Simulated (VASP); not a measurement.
# N (P6_3/mmc) in VASP: a series of runs

The runs below take N through single point, with PBE-based screened hybrid with 50 % exact exchange, PBE-based screened hybrid with 10 % exact exchange.

All numbers are computed with VASP 6.6.1; they aren't measurements. Logs are shortened: lines on timing, memory, paths and dates and some standing lists are left out, and cuts for length are marked.

## 1. The cell of the first run

The structure is hexagonal, space group P6_3/mmc (No. 194). Conventional cell: a = 4.167 Å, b = 4.167 Å, c = 7.006 Å, α = 90.00°, β = 90.00°, γ = 120.00°. Within 1.5 Å of N (site symmetry 3m) lie 1 N at 1.11 Å.

## 2. Single point, PBE-based screened hybrid with 50 % exact exchange

POSCAR reads:

```
N
1.0
    4.1672328106      0.0000000000      0.0000000000
   -2.0836164053      3.6089294775      0.0000000000
    0.0000000000      0.0000000000      7.0060035100
N
4
Direct
    0.6666666667      0.3333333333      0.6710699600
    0.6666666667      0.3333333333      0.8289300400
    0.3333333333      0.6666666667      0.1710699600
    0.3333333333      0.6666666667      0.3289300400
```

INCAR.step1 reads:

```
ALGO = Normal ; EDIFF = 1E-5
ENCUT = 520 ; GGA = PE
ISIF = 2 ; ISMEAR = -1
LASPH = T ; LCHARG = F
LREAL = F ; LWAVE = T
NBANDS = 18 ; NELM = 60
PREC = Accurate ; SIGMA = 0.05
```

INCAR.step2 reads:

```
AEXX = 0.5 ; ALGO = Normal
EDIFF = 1E-7 ; ENCUT = 520
GGA = PE ; HFSCREEN = 0.2
ISIF = 2 ; ISMEAR = -1
ISTART = 1 ; LASPH = T
LCHARG = F ; LHFCALC = T
LREAL = F ; LWAVE = F
NBANDS = 18 ; NELM = 60
PREC = Accurate ; PRECFOCK = Normal
SIGMA = 0.05
```

KPOINTS reads:

```
k-points
0
Gamma
  4 4 2
```

Potentials or basis: VASP PAW PBE potentials, release 64 (N).

The run is started by

```sh
cat potpaw_PBE.64/N/POTCAR > POTCAR
cp INCAR.step1 INCAR
mpirun -np 1 vasp_std > vasp.out
cp INCAR.step2 INCAR
mpirun -np 1 vasp_std > vasp.out
```

OUTCAR:

```text
AEXX = 0.5
   EDIFF = 1E-7
   ENCUT = 520
   GGA = PE
   HFSCREEN = 0.2
   ISIF = 2
   ISMEAR = -1
   ISTART = 1
   LASPH = T
   LHFCALC = T
   LREAL = F
   NELM = 60
   PREC = Accurate
   PRECFOCK = Normal

 ion  position               nearest neighbor table
   1  0.667  0.333  0.671-   2 1.11
   2  0.667  0.333  0.829-   1 1.11
   3  0.333  0.667  0.171-   4 1.11
   4  0.333  0.667  0.329-   3 1.11

  LATTYP: Found a hexagonal cell.
 ALAT       =     4.1672328106
 C/A-ratio  =     1.6812124084

  Lattice vectors:

 A1 = (   4.1672328106,   0.0000000000,   0.0000000000)
 A2 = (  -2.0836164053,   3.6089294775,   0.0000000000)
 A3 = (   0.0000000000,   0.0000000000,   7.0060035100)

Analysis of symmetry for initial positions (statically):
=====================================================================
 Subroutine PRICEL returns:
 Original cell was already a primitive cell.

 Routine SETGRP: Setting up the symmetry group for a
 hexagonal supercell.

 Subroutine GETGRP returns: Found 24 space group operations
 (whereof 12 operations were pure point group operations)
 out of a pool of 24 trial point group operations.

The static configuration has the point symmetry D_3d.
 The point group associated with its full space group is D_6h.

Analysis of symmetry for dynamics (positions and initial velocities):
=====================================================================
 Subroutine PRICEL returns:
 Original cell was already a primitive cell.

 Routine SETGRP: Setting up the symmetry group for a
 hexagonal supercell.

 Subroutine GETGRP returns: Found 24 space group operations
 (whereof 12 operations were pure point group operations)
 out of a pool of 24 trial point group operations.

The dynamic configuration has the point symmetry D_3d.
 The point group associated with its full space group is D_6h.

 Subroutine INISYM returns: Found 24 space group operations
 (whereof 12 operations are pure point group operations),
 and found     1 'primitive' translations

----------------------------------------------------------------------------------------

                                     Primitive cell
[... 81 lines left out ...]
   NSW    =      0    number of steps for IOM
   IBRION =     -1    ionic relax: 0-MD 1-quasi-New 2-CG
   NFREE  =      0    steps in history (QN), initial steepest desc. (CG)
   ISIF   =      2    stress and relaxation
   ISYM   =      3    0-nonsym 1-usesym 2-fastsym
   POTIM  = 0.5000    time-step for ionic-motion
   TEBEG  =    0.0;   TEEND  =   0.0 temperature during run
   PSTRESS=    0.0 pullay stress
   NELECT =      20.0000    total number of electrons
   NUPDOWN=      -1.0000    fix difference up-down
   EMIN   =  10.00;   EMAX   =-10.00  energy-range for DOS
   EFERMI =   0.00;   METHOD = LEGACY
   ISMEAR =    -1;   SIGMA  =   0.05  broadening in eV -4-tet -1-fermi 0-gaus
   EFERMI_NEDOS =   21; number of points for ismear=-14 and -15
   IALGO  =     38    algorithm
   IMIX   =      1    mixing-type and parameters
     AMIX     =   0.40;   BMIX     =  1.00
     AMIX_MAG =   1.60;   BMIX_MAG =  1.00
  volume/ion in A,a.u.               =      26.34       177.76
  Fermi-wavevector in a.u.,A,eV,Ry     =   0.940848  1.777944 12.043801  0.885194
  Thomas-Fermi vector in A             =   2.068300
   LORBIT       =      0    0 simple, 1 ext, 2 COOP (PROOUT), +10 PAW based schemes
   GGA     = PE    functional components
   LHFCALC =     T    Hartree Fock is set to
   PRECFOCK=normal    Normal, Fast or Accurate (Low or Medium for compatibility)
   ENCUT4O =  -1.0   cutoff for four orbital integrals eV
   NKREDX  =     1    reduce k-point grid by
   NKREDY  =     1    reduce k-point grid by
   NKREDZ  =     1    reduce k-point grid by
   AEXX    =    0.5000 exact exchange contribution
   HFSCREEN=    0.2000 screening length (either q_TF or 0.3 A-1)
   HFSCREENC=   0.2000 screening length for correlation (either q_TF or 0.3 A-1)
   ENCUTFOCK=  -1.0 apply spherical cutoff to Coloumb kernel
   IVDW    =     0    specifies the selected vdW correction
   LEPSILON=     F    determine dielectric tensor
   LRPA    =     F    only Hartree local field effects (RPA)
 non-spin polarized calculation
  energy-cutoff  :      520.00
  volume of cell :      105.37
 maximum number of plane-waves:      2882
 NGX is ok and might be reduce to    32

 number of electron      20.0000001 magnetization

 Free energy of the ion-electron system (eV)
  ---------------------------------------------------
  ext. energy  EPLUGINS =         0.00000000
  ---------------------------------------------------
  free energy    TOTEN  =       -48.79105722 eV

  energy without entropy =      -48.79105722  energy(sigma->0) =      -48.79105722

 E-fermi :  -8.6586     XC(G=0):  -3.9912

 val. band max:       -9.8319154727   @ k =   0.0000   0.0000   0.0000
 cond. band min:       1.9229341647   @ k =   0.5000   0.0000   0.0000
 fundamental gap:     11.7548496374
 Fermi energy:        -8.6585887299

 k-point     1 :       0.0000    0.0000    0.0000
  band No.  band energies     occupation
      1     -30.9724      2.00000
      2     -30.9434      2.00000
      3     -14.5241      2.00000
      4     -13.7422      2.00000
      5     -10.9629      2.00000
      6     -10.8337      2.00000
[... 145 lines left out ...]
      5     -11.0159      2.00000
      6     -11.0159      2.00000
[... 10 lines left out ...]
     17       7.4015      0.00000
     18       7.4015      0.00000

------------------------ aborting loop because EDIFF is reached ----------------------------------------

  FORCE on cell =-STRESS in cart. coord.  units (eV):
  Direction    XX          YY          ZZ          XY          YZ          ZX
  --------------------------------------------------------------------------------------
  -------------------------------------------------------------------------------------
  Total       -0.0492311     -0.0492311     -4.8135474      0.0000000      0.0000000      0.0000000
  in kB       -0.7486071     -0.7486071    -73.1946470      0.0000000      0.0000000      0.0000000
  external PRESSURE =     -24.8972871 kB  Pullay stress =       0.0000000 kB

 VOLUME and BASIS-vectors are now :
 -----------------------------------------------------------------------------
  energy-cutoff  :      520.00
  volume of cell :      105.37
      direct lattice vectors                 reciprocal lattice vectors
     4.167232811  0.000000000  0.000000000     0.239967395  0.138545240  0.000000000
    -2.083616405  3.608929477  0.000000000     0.000000000  0.277090480  0.000000000
     0.000000000  0.000000000  7.006003510     0.000000000  0.000000000  0.142734727

 POSITION                                       TOTAL-FORCE (eV/Angst)
 -----------------------------------------------------------------------------------
      2.08362      1.20298      4.70152         0.000000      0.000000      2.170722
      2.08362      1.20298      5.80749         0.000000      0.000000     -2.170722
     -0.00000      2.40595      1.19852        -0.000000     -0.000000      2.170722
     -0.00000      2.40595      2.30449        -0.000000     -0.000000     -2.170722
 -----------------------------------------------------------------------------------
    total drift:                                0.000000     -0.000000     -0.000000

  FREE ENERGIE OF THE ION-ELECTRON SYSTEM (eV)
  ---------------------------------------------------
  free  energy   TOTEN  =       -48.7910572246 eV

  energy  without entropy=      -48.7910572246  energy(sigma->0) =      -48.79105722
```

Wall time 3.1 min (1 thread of Intel Xeon Platinum 8559C (Emerald Rapids), shared host); peak memory 0.32 GiB.

What came out:

```
Free energy            : -48.7911 eV
Pressure               : -2.5 GPa
Largest force          : 2.171 eV/Å
Band gap on the k mesh : 11.75 eV (least direct gap 11.96 eV)
```

Forces in eV/Å, atoms in the order of the input:
```
N    0.000  0.000  2.171
N    0.000  0.000 -2.171
N    0.000  0.000  2.171
N    0.000  0.000 -2.171
```

Levels at points of the mesh, in eV from the valence-band top:
```
           k point  band 7  band 8  band 9  band 10  band 11  band 12  band 13  band 14
(0.00, 0.00, 0.00)   -1.00   -0.89   -0.89     0.00    12.75    12.75    13.40    13.40
(0.50, 0.00, 0.00)   -1.11   -0.92   -0.53    -0.20    11.75    12.34    12.78    13.55
(0.00, 0.00, 0.50)   -0.95   -0.95   -0.52    -0.52    13.05    13.05    13.05    13.05
(0.50, 0.00, 0.50)   -1.02   -1.02   -0.45    -0.45    12.23    12.23    12.89    12.89
```

Caveat: the k points lie up to 0.45 Å⁻¹ apart; the standard files for N, O and F lose accuracy on very short bonds; this functional lacks dispersion, which holds the molecules together, so the pressure and a relaxed volume are unreliable; the PAW data sets were made with another functional, which shifts forces and pressure a little. A k mesh can miss the band edges.

## 3. Single point, PBE-based screened hybrid with 10 % exact exchange

POSCAR is that of step 2.

INCAR.step1 reads:

```
PREC = Accurate
ENCUT = 1000
EDIFF = 1E-5
ISMEAR = -1
SIGMA = 0.05
LREAL = F
LASPH = T
NELM = 120
ALGO = Normal
ISIF = 2
LWAVE = T
LCHARG = F
NBANDS = 18
GGA = PE
GGA_COMPAT = F
```

INCAR.step2 reads:

```
PREC = Accurate
ENCUT = 1000
EDIFF = 1E-6
ISMEAR = -1
SIGMA = 0.05
LREAL = F
LASPH = T
NELM = 120
ALGO = Normal
ISIF = 2
LWAVE = F
LCHARG = F
GGA = PE
LHFCALC = T
AEXX = 0.1
HFSCREEN = 0.2
PRECFOCK = Normal
NBANDS = 18
ISTART = 1
GGA_COMPAT = F
```

KPOINTS reads:

```
regular mesh
0
Gamma
  4 4 2
```

Potentials or basis: VASP PAW PBE potentials, release 64 (N_h).

The run is started by

```sh
cat potpaw_PBE.64/N_h/POTCAR > POTCAR
cp INCAR.step1 INCAR
mpirun -np 1 vasp_std > vasp.out
cp INCAR.step2 INCAR
mpirun -np 1 vasp_std > vasp.out
```

OUTCAR:

```text
PREC = Accurate
   ENCUT = 1000
   EDIFF = 1E-6
   ISMEAR = -1
   LREAL = F
   LASPH = T
   NELM = 120
   ISIF = 2
   GGA = PE
   LHFCALC = T
   AEXX = 0.1
   HFSCREEN = 0.2
   PRECFOCK = Normal
   ISTART = 1

 ion  position               nearest neighbor table
   1  0.667  0.333  0.671-   2 1.11
   2  0.667  0.333  0.829-   1 1.11
[... 360 lines left out ...]

  FORCE on cell =-STRESS in cart. coord.  units (eV):
  Direction    XX          YY          ZZ          XY          YZ          ZX
  --------------------------------------------------------------------------------------
  -------------------------------------------------------------------------------------
  Total        0.1309905      0.1309905     -2.6176668      0.0000000      0.0000000      0.0000000
  in kB        1.9918372      1.9918372    -39.8041582      0.0000000      0.0000000      0.0000000
  external PRESSURE =     -11.9401613 kB  Pullay stress =       0.0000000 kB

 VOLUME and BASIS-vectors are now :
 -----------------------------------------------------------------------------
  energy-cutoff  :     1000.00
  volume of cell :      105.37
      direct lattice vectors                 reciprocal lattice vectors
     4.167232811  0.000000000  0.000000000     0.239967395  0.138545240  0.000000000
    -2.083616405  3.608929477  0.000000000     0.000000000  0.277090480  0.000000000
     0.000000000  0.000000000  7.006003510     0.000000000  0.000000000  0.142734727

 POSITION                                       TOTAL-FORCE (eV/Angst)
 -----------------------------------------------------------------------------------
      2.08362      1.20298      4.70152        -0.000000      0.000000      1.279550
      2.08362      1.20298      5.80749         0.000000     -0.000000     -1.279550
     -0.00000      2.40595      1.19852         0.000000      0.000000      1.279550
     -0.00000      2.40595      2.30449        -0.000000     -0.000000     -1.279550
 -----------------------------------------------------------------------------------
    total drift:                               -0.000000      0.000000      0.000000

  FREE ENERGIE OF THE ION-ELECTRON SYSTEM (eV)
  ---------------------------------------------------
  free  energy   TOTEN  =       -36.7389968222 eV

  energy  without entropy=      -36.7389968221  energy(sigma->0) =      -36.73899682
```

OUTCAR.step1:

```text
PREC = Accurate
   ENCUT = 1000
   EDIFF = 1E-5
   ISMEAR = -1
   LREAL = F
   LASPH = T
[... 379 lines left out ...]
      2.08362      1.20298      4.70152         0.000000     -0.000000      0.482558
      2.08362      1.20298      5.80749         0.000000     -0.000000     -0.482558
     -0.00000      2.40595      1.19852        -0.000000      0.000000      0.482558
     -0.00000      2.40595      2.30449         0.000000      0.000000     -0.482558
 -----------------------------------------------------------------------------------
    total drift:                               -0.000000      0.000000      0.000000

  FREE ENERGIE OF THE ION-ELECTRON SYSTEM (eV)
  ---------------------------------------------------
  free  energy   TOTEN  =       -33.6622981820 eV

  energy  without entropy=      -33.6622981820  energy(sigma->0) =      -33.66229818
```

Run time: 10 min. Hardware: 1 thread of Intel Xeon Platinum 8488C (Sapphire Rapids), shared host; peak memory 0.55 GiB.

What came out:

* Free energy: -36.7390 eV
* Pressure: -1.2 GPa
* Largest force: 1.280 eV/Å
* Band gap on the k mesh: 8.09 eV (least direct gap 8.31 eV)

Forces on the atoms (eV/Å):
```
N    0.000  0.000  1.280
N    0.000  0.000 -1.280
N    0.000  0.000  1.280
N    0.000  0.000 -1.280
```

Levels at points of the mesh, in eV from the valence-band top:
| k point | band 6 | band 7 | band 8 | band 9 | band 10 | band 11 | band 12 | band 13 | band 14 | band 15 |
| --- | --- | --- | --- | --- | --- | --- | --- | --- | --- | --- |
| (0.00, 0.00, 0.00) | -1.54 | -1.44 | -1.44 | -1.10 | 0.00 | 8.80 | 8.80 | 9.30 | 9.30 | 10.72 |
| (0.50, 0.00, 0.00) | -1.76 | -1.64 | -1.47 | -0.55 | -0.21 | 8.10 | 8.49 | 8.87 | 9.41 | 12.16 |
| (0.00, 0.00, 0.50) | -1.49 | -1.49 | -1.49 | -0.50 | -0.50 | 9.04 | 9.04 | 9.04 | 9.04 | 10.89 |
| (0.50, 0.00, 0.50) | -1.75 | -1.55 | -1.55 | -0.43 | -0.43 | 8.48 | 8.48 | 8.93 | 8.93 | 12.97 |

Caveat: the k points lie up to 0.45 Å⁻¹ apart; this functional lacks dispersion, which holds the molecules together, so the pressure and a relaxed volume are unreliable; the PAW data sets were made with another functional, which shifts forces and pressure a little.
